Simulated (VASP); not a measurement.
# Lu3AlN4 (I4/mmm) in VASP: single point with PBE

Aim: the single point of Lu3AlN4 with PBE.

Everything below comes from runs of VASP 6.6.1. Logs are shortened: lines on timing, memory, paths and dates and some standing lists are left out, and cuts for length are marked.

## (1) The cell of the first run

Symmetry: I4/mmm, No. 139, tetragonal system. The conventional cell has a = 4.690 Å, b = 4.690 Å, c = 9.124 Å, α = 90.00°, β = 90.00°, γ = 90.00°. Within 3.0 Å of Lu (site symmetry -4m2) lie 6 N at 2.28 to 2.35 Å. Lu (site symmetry 4/mmm) has 6 N at 2.34 to 2.44 Å within 3.1 Å. Within 2.8 Å of Al (site symmetry 4/mmm) lie 6 N at 2.12 to 2.34 Å. N (site symmetry 4mm) has 1 Al at 2.12 Å and 5 Lu at 2.35 to 2.44 Å within 2.8 Å. Within 3.0 Å of N (site symmetry mmm) lie 4 Lu at 2.28 to 2.34 Å and 2 Al at 2.34 Å.

## (2) Single point, PBE

File INCAR:

```
PREC = Accurate ; ENCUT = 600
EDIFF = 1E-6 ; ISMEAR = 0
SIGMA = 0.15 ; LREAL = F
LASPH = T ; NELM = 120
ALGO = Normal ; ISIF = 2
LWAVE = F ; LCHARG = F
GGA = PE ; NBANDS = 59
GGA_COMPAT = F
```

File KPOINTS:

```
regular mesh
0
Gamma
  3 3 3
```

File POSCAR:

```
Lu3AlN4
1.0
   -2.3447653640      2.3447653640      4.5617895823
    2.3447653640     -2.3447653640      4.5617895823
    2.3447653640      2.3447653640     -4.5617895823
Lu Al N
3 1 4
Direct
    0.7500000000      0.2500000000      0.5000000000
    0.2500000000      0.7500000000      0.5000000000
    0.5000000000      0.5000000000      0.0000000000
    0.0000000000      0.0000000000      0.0000000000
    0.7678257935      0.7678257935      0.0000000000
    0.2321742065      0.2321742065      0.0000000000
    0.0000000000      0.5000000000      0.5000000000
    0.5000000000      0.0000000000      0.5000000000
```

Potentials or basis: VASP PAW PBE potentials, release 64 (Lu, Al, N).

On the command line:

```console
$ cat potpaw_PBE.64/Lu/POTCAR potpaw_PBE.64/Al/POTCAR potpaw_PBE.64/N/POTCAR > POTCAR
$ mpirun -np 1 vasp_std > vasp.out
```

OUTCAR:

```text
PREC = Accurate
   ENCUT = 600
   EDIFF = 1E-6
   ISMEAR = 0
   LREAL = F
   LASPH = T
   NELM = 120
   ISIF = 2
   GGA = PE

 ion  position               nearest neighbor table
   1  0.750  0.250  0.500-   7 2.28   8 2.28   5 2.35   6 2.35   5 2.35   6 2.35   3 3.27   3 3.27
                             4 3.27   4 3.27   4 3.27   3 3.27   3 3.27   4 3.27   2 3.32   2 3.32
   2  0.250  0.750  0.500-   7 2.28   8 2.28   5 2.35   6 2.35   5 2.35   6 2.35   3 3.27   4 3.27
                             4 3.27   3 3.27   4 3.27   3 3.27   3 3.27   4 3.27   1 3.32   1 3.32
   3  0.500  0.500  0.000-   7 2.34   8 2.34   8 2.34   7 2.34   5 2.44   6 2.44   2 3.27   2 3.27
                             1 3.27   1 3.27   1 3.27   2 3.27   1 3.27   2 3.27   4 3.32   4 3.32
   4  0.000  0.000  0.000-   5 2.12   6 2.12   7 2.34   8 2.34   7 2.34   8 2.34   1 3.27   1 3.27
                             2 3.27   2 3.27   1 3.27   2 3.27   1 3.27   2 3.27   3 3.32   3 3.32
   5  0.768  0.768  0.000-   4 2.12   2 2.35   1 2.35   1 2.35   2 2.35   3 2.44
   6  0.232  0.232  0.000-   4 2.12   2 2.35   1 2.35   1 2.35   2 2.35   3 2.44
   7  0.000  0.500  0.500-   1 2.28   2 2.28   3 2.34   4 2.34   4 2.34   3 2.34
   8  0.500  0.000  0.500-   1 2.28   2 2.28   3 2.34   4 2.34   3 2.34   4 2.34

  LATTYP: Found a body centered tetragonal cell.
 ALAT       =     4.6895307280
 C/A-ratio  =     1.9455207128

  Lattice vectors:

 A1 = (  -2.3447653640,   2.3447653640,   4.5617895823)
 A2 = (   2.3447653640,  -2.3447653640,   4.5617895823)
 A3 = (   2.3447653640,   2.3447653640,  -4.5617895823)

Analysis of symmetry for initial positions (statically):
=====================================================================
 Subroutine PRICEL returns:
 Original cell was already a primitive cell.

 Routine SETGRP: Setting up the symmetry group for a
 body centered tetragonal supercell.

 Subroutine GETGRP returns: Found 16 space group operations
 (whereof 16 operations were pure point group operations)
 out of a pool of 16 trial point group operations.

The static configuration has the point symmetry D_4h.

Analysis of symmetry for dynamics (positions and initial velocities):
=====================================================================
 Subroutine PRICEL returns:
 Original cell was already a primitive cell.

 Routine SETGRP: Setting up the symmetry group for a
 body centered tetragonal supercell.

 Subroutine GETGRP returns: Found 16 space group operations
 (whereof 16 operations were pure point group operations)
 out of a pool of 16 trial point group operations.

The dynamic configuration has the point symmetry D_4h.

 Subroutine INISYM returns: Found 16 space group operations
 (whereof 16 operations are pure point group operations),
 and found     1 'primitive' translations

----------------------------------------------------------------------------------------

                                     Primitive cell

  volume of cell :     100.3215

  direct lattice vectors                    reciprocal lattice vectors
    -2.344765364  2.344765364  4.561789582     0.000000000  0.213240953  0.109606108
     2.344765364 -2.344765364  4.561789582     0.213240953  0.000000000  0.109606108
     2.344765364  2.344765364 -4.561789582     0.213240953  0.213240953  0.000000000

  length of vectors
     5.639660754  5.639660754  5.639660754     0.239760720  0.239760720  0.301568247

  position of ions in fractional coordinates (direct lattice)
     0.750000000  0.250000000  0.500000000
     0.250000000  0.750000000  0.500000000
     0.500000000  0.500000000  0.000000000
     0.000000000  0.000000000  0.000000000
     0.767825794  0.767825794  0.000000000
     0.232174206  0.232174206  0.000000000
     0.000000000  0.500000000  0.500000000
     0.500000000  0.000000000  0.500000000

  ion indices of the primitive-cell ions
   primitive index   ion index
                 1           1
                 2           2
                 3           3
                 4           4
                 5           5
                 6           6
                 7           7
                 8           8

----------------------------------------------------------------------------------------

 KPOINTS: regular mesh

Automatic generation of k-mesh.
 Grid dimensions read from file:
 generate k-points for:    3    3    3

 Generating k-lattice:

  Cartesian coordinates                     Fractional coordinates (reciprocal lattice)
     0.000000000  0.071080318  0.036535369     0.333333333 -0.000000000  0.000000000
     0.071080318  0.000000000  0.036535369    -0.000000000  0.333333333  0.000000000
     0.071080318  0.071080318  0.000000000     0.000000000  0.000000000  0.333333333

  Length of vectors
     0.079920240  0.079920240  0.100522749

  Shift w.r.t. Gamma in fractional coordinates (k-lattice)
     0.000000000  0.000000000  0.000000000

 Subroutine IBZKPT returns following result:
 ===========================================

 Found      6 irreducible k-points:

 Following reciprocal coordinates:
            Coordinates               Weight
  0.000000  0.000000  0.000000      1.000000
  0.333333  0.000000 -0.000000      8.000000
  0.333333  0.333333 -0.000000      8.000000
 -0.333333  0.333333  0.000000      4.000000
 -0.333333  0.333333  0.333333      4.000000
 -0.333333 -0.333333  0.333333      2.000000
   k-points           NKPTS =      6   k-points in BZ     NKDIM =      6   number of bands    NBANDS=     59
   number of dos      NEDOS =    301   number of ions     NIONS =      8
   total plane-waves  NPLWV = 110592
   dimension x,y,z NGX =    48 NGY =   48 NGZ =   48
   dimension x,y,z NGXF=    96 NGYF=   96 NGZF=   96
   ions per type =               3   1   4
   NGX,Y,Z   is equivalent  to a cutoff of  14.15, 14.15, 14.15 a.u.
   NGXF,Y,Z  is equivalent  to a cutoff of  28.30, 28.30, 28.30 a.u.
 SYSTEM =  unknown system
   PREC   = accura    normal or accurate (medium, high low for compatibility)
   ISTART =      0    job   : 0-new  1-cont  2-samecut
   ICHARG =      2    charge: 1-file 2-atom 10-const
   ISPIN  =      1    spin polarized calculation?
   LNONCOLLINEAR =      F non collinear calculations
   LSORBIT =      F    spin-orbit coupling
   LASPH  =      T    aspherical Exc in radial PAW
   ENCUT  =  600.0 eV  44.10 Ry    6.64 a.u.  11.26 11.26 11.26*2*pi/ulx,y,z
   NELM   =    120;   NELMIN=  2; NELMDL= -5     # of ELM steps
   EDIFF  = 0.1E-05   stopping-criterion for ELM
   LREAL  =      F    real-space projection
   EDIFFG = 0.1E-04   stopping-criterion for IOM
   NSW    =      0    number of steps for IOM
   IBRION =     -1    ionic relax: 0-MD 1-quasi-New 2-CG
   NFREE  =      0    steps in history (QN), initial steepest desc. (CG)
   ISIF   =      2    stress and relaxation
   ISYM   =      2    0-nonsym 1-usesym 2-fastsym
   POTIM  = 0.5000    time-step for ionic-motion
   TEBEG  =    0.0;   TEEND  =   0.0 temperature during run
   PSTRESS=    0.0 pullay stress
   NELECT =      98.0000    total number of electrons
   NUPDOWN=      -1.0000    fix difference up-down
   EMIN   =  10.00;   EMAX   =-10.00  energy-range for DOS
   EFERMI =   0.00;   METHOD = LEGACY
   ISMEAR =     0;   SIGMA  =   0.15  broadening in eV -4-tet -1-fermi 0-gaus
   EFERMI_NEDOS =   21; number of points for ismear=-14 and -15
   IALGO  =     38    algorithm
   IMIX   =      4    mixing-type and parameters
     AMIX     =   0.40;   BMIX     =  1.00
     AMIX_MAG =   1.60;   BMIX_MAG =  1.00
  volume/ion in A,a.u.               =      12.54        84.63
  Fermi-wavevector in a.u.,A,eV,Ry     =   1.624372  3.069618 35.900124  2.638585
  Thomas-Fermi vector in A             =   2.717670
   LORBIT       =      0    0 simple, 1 ext, 2 COOP (PROOUT), +10 PAW based schemes
   GGA     = PE    functional components
   LHFCALC =     F    Hartree Fock is set to
   AEXX    =    0.0000 exact exchange contribution
   IVDW    =     0    specifies the selected vdW correction
   LEPSILON=     F    determine dielectric tensor
   LRPA    =     F    only Hartree local field effects (RPA)
 non-spin polarized calculation
 Gauss-broadening in eV      SIGMA  =   0.15
  energy-cutoff  :      600.00
  volume of cell :      100.32
 maximum number of plane-waves:      3379
 NGX is ok and might be reduce to    48

 number of electron      97.9999989 magnetization

 Free energy of the ion-electron system (eV)
  ---------------------------------------------------
  ext. energy  EPLUGINS =         0.00000000
  ---------------------------------------------------
  free energy    TOTEN  =       -62.04475739 eV

  energy without entropy =      -62.04190681  energy(sigma->0) =      -62.04333210

 E-fermi :   4.7444     XC(G=0): -12.2939

 val. band max:        4.5704253383   @ k =   0.0000   0.0000   0.0000
 cond. band min:       4.8865168862   @ k =   0.0000   0.0000   0.0000
 fundamental gap:      0.3160915479
 Fermi energy:         4.7444314514

 k-point     1 :       0.0000    0.0000    0.0000
  band No.  band energies     occupation
      1     -50.2301      2.00000
      2     -49.8403      2.00000
      3     -49.8041      2.00000
      4     -21.2605      2.00000
      5     -21.0284      2.00000
      6     -21.0284      2.00000
[... 51 lines left out ...]
     58      10.5443      0.00000
     59      11.2102      0.00000

 k-point     2 :       0.3333    0.0000   -0.0000
  band No.  band energies     occupation
      1     -50.2285      2.00000
      2     -49.8321      2.00000
      3     -49.8137      2.00000
      4     -21.2582      2.00000
      5     -21.1406      2.00000
      6     -21.0590      2.00000
[... 51 lines left out ...]
     58      11.1670      0.00000
     59      11.4419      0.00000

 k-point     3 :       0.3333    0.3333   -0.0000
  band No.  band energies     occupation
      1     -50.2274      2.00000
      2     -49.8280      2.00000
      3     -49.8186      2.00000
      4     -21.3101      2.00000
      5     -21.2059      2.00000
      6     -21.1002      2.00000
[... 51 lines left out ...]
     58      11.0257      0.00000
     59      11.0460      0.00000

 k-point     4 :      -0.3333    0.3333    0.0000
  band No.  band energies     occupation
      1     -50.2279      2.00000
      2     -49.8277      2.00000
      3     -49.8184      2.00000
      4     -21.3425      2.00000
      5     -21.2084      2.00000
      6     -21.0571      2.00000
[... 51 lines left out ...]
     58      11.1275      0.00000
     59      11.5516      0.00000

 k-point     5 :      -0.3333    0.3333    0.3333
  band No.  band energies     occupation
      1     -50.2276      2.00000
      2     -49.8330      2.00000
      3     -49.8138      2.00000
      4     -21.1919      2.00000
      5     -21.1807      2.00000
      6     -21.0988      2.00000
[... 51 lines left out ...]
     58      11.7082      0.00000
     59      11.7782      0.00000

 k-point     6 :      -0.3333   -0.3333    0.3333
  band No.  band energies     occupation
      1     -50.2282      2.00000
      2     -49.8422      2.00000
      3     -49.8043      2.00000
      4     -21.1676      2.00000
      5     -21.1240      2.00000
      6     -21.1240      2.00000
[... 51 lines left out ...]
     58      10.8934      0.00000
     59      11.7632      0.00000

------------------------ aborting loop because EDIFF is reached ----------------------------------------

  FORCE on cell =-STRESS in cart. coord.  units (eV):
  Direction    XX          YY          ZZ          XY          YZ          ZX
  --------------------------------------------------------------------------------------
  -------------------------------------------------------------------------------------
  Total        0.4714664      0.4714664      0.4829466      0.0000000      0.0000000      0.0000000
  in kB        7.5295200      7.5295200      7.7128638      0.0000000      0.0000000      0.0000000
  external PRESSURE =       7.5906346 kB  Pullay stress =       0.0000000 kB

 VOLUME and BASIS-vectors are now :
 -----------------------------------------------------------------------------
  energy-cutoff  :      600.00
  volume of cell :      100.32
      direct lattice vectors                 reciprocal lattice vectors
    -2.344765364  2.344765364  4.561789582     0.000000000  0.213240953  0.109606108
     2.344765364 -2.344765364  4.561789582     0.213240953  0.000000000  0.109606108
     2.344765364  2.344765364 -4.561789582     0.213240953  0.213240953  0.000000000

 POSITION                                       TOTAL-FORCE (eV/Angst)
 -----------------------------------------------------------------------------------
      0.00000      2.34477      2.28089        -0.000000     -0.000000     -0.000000
      2.34477      0.00000      2.28089        -0.000000     -0.000000     -0.000000
      0.00000      0.00000      4.56179        -0.000000     -0.000000     -0.000000
      0.00000      0.00000      0.00000        -0.000000     -0.000000     -0.000000
      0.00000      0.00000      7.00532         0.000000      0.000000      0.005134
      0.00000      0.00000      2.11826         0.000000      0.000000     -0.005134
      2.34477      0.00000      0.00000        -0.000000     -0.000000     -0.000000
      0.00000      2.34477      0.00000        -0.000000     -0.000000     -0.000000
 -----------------------------------------------------------------------------------
    total drift:                                0.000000     -0.000000      0.000000

  FREE ENERGIE OF THE ION-ELECTRON SYSTEM (eV)
  ---------------------------------------------------
  free  energy   TOTEN  =       -62.0447573909 eV

  energy  without entropy=      -62.0419068147  energy(sigma->0) =      -62.04333210
```

Wall time 2.1 min (1 thread of Intel Xeon 8481C, shared host); peak memory 0.35 GiB.

What came out:

* Free energy: -62.0448 eV
* Pressure: 0.8 GPa
* Largest force: 0.005 eV/Å
* Band gap on the k mesh: 0.32 eV

Forces on the atoms (eV/Å):
```
Lu   0.000  0.000  0.000
Lu   0.000  0.000  0.000
Lu   0.000  0.000  0.000
Al   0.000  0.000  0.000
N    0.000  0.000  0.005
N    0.000  0.000 -0.005
N    0.000  0.000  0.000
N    0.000  0.000  0.000
```

Levels at points of the mesh, in eV from the valence-band top:
| k point | band 46 | band 47 | band 48 | band 49 | band 50 | band 51 | band 52 | band 53 |
| --- | --- | --- | --- | --- | --- | --- | --- | --- |
| (0.00, 0.00, 0.00) | -0.80 | -0.04 | -0.04 | 0.00 | 0.32 | 1.89 | 3.17 | 3.17 |

Caveat: the k points lie up to 0.50 Å⁻¹ apart; semilocal functionals underestimate gaps, and a narrow one can read as zero; spin-orbit coupling is left out, which moves the levels of the heavy elements.
